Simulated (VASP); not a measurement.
Ba, 1 atom in the cell. The structure is cubic, space group Im-3m (No. 229). The conventional cell has a = 4.833 Å, b = 4.833 Å, c = 4.833 Å, α = 90.00°, β = 90.00°, γ = 90.00°. Ba (site symmetry m-3m) has 14 Ba at 4.19 to 4.83 Å within 5.5 Å. 

| Property | Result |
| --- | --- |
| Program | VASP 6.6.1 |
| Task | single point |
| Functional | LDA |
| Potentials or basis | VASP PAW LDA potentials, release 64 (Ba_sv) |
| Cutoff | 500 eV |
| k mesh | 12 × 12 × 12 |
| Occupations | gaussian, width 0.05 eV |
| Spin | no spin polarisation |
| Dipole correction | no |
| Further INCAR settings | ALGO = Normal; EDIFF = 1e-06; NBANDS = 11 |

Potentials or basis: VASP PAW LDA potentials, release 64 (Ba_sv).

Command:

```console
$ cat potpaw_LDA.64/Ba_sv/POTCAR > POTCAR
$ mpirun -np 1 vasp_std > vasp.out
```

Hardware: 1 thread of Intel Xeon 8481C, with other jobs on the host.

Task: How long does it take, and how much memory?

Result: It took 45 s on 1 thread of Intel Xeon 8481C, on a shared host, peak memory 0.17 GiB. Counts: scf iterations 10, k points 72.
